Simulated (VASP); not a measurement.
Input of a VASP 6.6.1 run:

The input INCAR:

```
PREC = Accurate ; ENCUT = 600
EDIFF = 1E-6 ; ISMEAR = 0
SIGMA = 0.05 ; LREAL = False
LASPH = True ; NELM = 100
ALGO = Normal ; ISIF = 4
LWAVE = False ; LCHARG = False
GGA = PE ; IBRION = 2
NSW = 60 ; EDIFFG = -0.01
```

Contents of KPOINTS:

```
Automatic mesh
0
Gamma
  8 8 4
```

File POSCAR:

```
LaFePO
1.0
    3.9762115838      0.0000000000      0.0000000000
    0.0000000000      3.9762115838      0.0000000000
    0.0000000000      0.0000000000      8.6497365694
La Fe P O
2 2 2 2
Direct
    0.5000000000      0.0000000000      0.1500137132
    0.0000000000      0.5000000000      0.8499862868
    0.0000000000      0.0000000000      0.5000000000
    0.5000000000      0.5000000000      0.5000000000
    0.5000000000      0.0000000000      0.6221134461
    0.0000000000      0.5000000000      0.3778865539
    0.0000000000      0.0000000000      0.0000000000
    0.5000000000      0.5000000000      0.0000000000
```

Potentials or basis: VASP PAW PBE potentials, release 64 (La, Fe, P, O).

Command:

```bash
$ cat potpaw_PBE.64/La/POTCAR potpaw_PBE.64/Fe/POTCAR potpaw_PBE.64/P/POTCAR potpaw_PBE.64/O/POTCAR > POTCAR
$ mpirun -np 1 vasp_std > vasp.out
```

Task: What does it give for the band gap on the k mesh?

Result: Zero (bands 30 and 31 overlap by 0.56 eV).

Step by step:
```
step  energy change (eV)  largest force (eV/Å)  pressure (GPa)  volume (Å³)
   1              0.0000                0.2511           -4.35       136.75
   2             -0.0045                0.0345           -3.88       136.75
   3             -0.0046                0.0269           -3.86       136.75
   4             -0.0046                0.0305           -3.82       136.75
   5             -0.0048                0.0128           -3.77       136.75
   6             -0.0049                0.0062           -3.76       136.75
```

Caveat: spin-orbit coupling is left out, which moves the levels of the heavy elements; the run has no spin polarisation. With open d or f shells a metallic result of PBE can be an artefact of self-interaction; +U or a hybrid may open a gap.

The PBE cell relaxation behind this (8 atoms in its input) needed 39 min (wall time) on one MPI rank of Intel Xeon 8259CL. The host was shared with other jobs.
